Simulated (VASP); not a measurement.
Set up this calculation in VASP 6.6.1, as the native input.

| Property | Result |
| --- | --- |
| Task | single point |
| Functional | PBEsol |
| Potentials or basis | VASP PAW PBE potentials, release 64 (Si, Ni_sv_GW) |
| Cutoff | 690 eV |
| k mesh | 12 × 12 × 8 |
| Occupations | gaussian, width 0.1 eV |
| Spin | no spin polarisation |
| Dipole correction | no |
| Further INCAR settings | ALGO = Normal; EDIFF = 1e-06; NBANDS = 49 |

The structure of SiNi2 lies in POSCAR:

```
SiNi2
1.0
    3.6668720479      0.0000000000      0.0000000000
   -1.8334360239      3.1756043459      0.0000000000
    0.0000000000      0.0000000000      4.5865222489
Si Ni
2 4
Direct
    0.3333333333      0.6666666667      0.7500000000
    0.6666666667      0.3333333333      0.2500000000
    0.0000000000      0.0000000000      0.0000000000
    0.0000000000      0.0000000000      0.5000000000
    0.3333333333      0.6666666667      0.2500000000
    0.6666666667      0.3333333333      0.7500000000
```

These files were run (other wordings do the same):

INCAR

```
PREC = Accurate ; ENCUT = 690
EDIFF = 1E-6 ; ISMEAR = 0
SIGMA = 0.1 ; LREAL = F
LASPH = T ; NELM = 120
ALGO = Normal ; ISIF = 2
LWAVE = F ; LCHARG = F
GGA = PS ; NBANDS = 49
GGA_COMPAT = F
```

KPOINTS

```
regular mesh
0
Gamma
  12 12 8
```

Potentials or basis: VASP PAW PBE potentials, release 64 (Si, Ni_sv_GW).

Run with:

```console
$ cat potpaw_PBE.64/Si/POTCAR potpaw_PBE.64/Ni_sv_GW/POTCAR > POTCAR
$ mpirun -np 1 vasp_std > vasp.out
```

It gave:

The pressure is 59.4 GPa. The band gap on the k mesh is zero (bands 40 and 41 overlap by 3.97 eV).

Caveat: the cell stands under pressure; the PAW data sets were made with another functional, which shifts forces and pressure a little.

It took 12 min on 1 thread of Intel(R) Xeon(R) Platinum 8259CL CPU @ 2.50GHz (Skylake/Cascade Lake) (shared host), peak memory 0.43 GiB.
